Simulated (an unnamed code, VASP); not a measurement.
# One calculation of Ga2SiS, two programs

```
Ga Si S
1.0
     3.77954    0.00000    0.00000
     0.00000    3.77954    0.00000
     0.00000    0.00000    5.21004
Ga Si S
2 1 1
Direct
  0.00000 0.50000 0.50000
  0.50000 0.00000 0.50000
  0.00000 0.00000 0.00000
  0.50000 0.50000 0.00000
```

Change from the starting cell: species swapped into the ZnCu2Ni type (P4/mmm, No. 123).

Alike in both runs: functional PBE; k mesh 4 × 4 × 4; occupations gaussian, width 0.15 eV; no spin polarisation.

The unnamed code relaxed the structure, and its values are those at the end. VASP's run is a single point on that final structure, the one shown.

```csv
,VASP,unnamed code
version,VASP 6.6.1,unnamed code
potentials or method,"VASP PAW PBE potentials, release 64 (Ga_d, Si, S)","scalar-relativistic, plane waves, PAW"
plane-wave cutoff (eV),500,420
valence electrons in the cell,36,36
```

```csv
,VASP,unnamed code,unnamed code less VASP
gap on the k mesh at the Fermi level (eV),none,none,-
pressure (GPa),0.1,0.1,-0.05
```

A gap of «none» marks a metal or a gap that the smearing closes.

The k mesh is coarse, so the values compare programs but aren't converged.

How long it took:

- unnamed code: 60 s of wall time on 1 thread of an Intel Xeon at 2.5 GHz (Skylake/Cascade Lake), started by `dft run input.yaml --threads 1 --pin off --max-ram 2560MiB --backend cpu --events-out ev --progress --plain --runs-dir out`.

Each run was timed once on a host shared with other jobs, which can slow it. The unnamed code's time covers its whole relaxation, of 12 steps. The unnamed code was a development build.
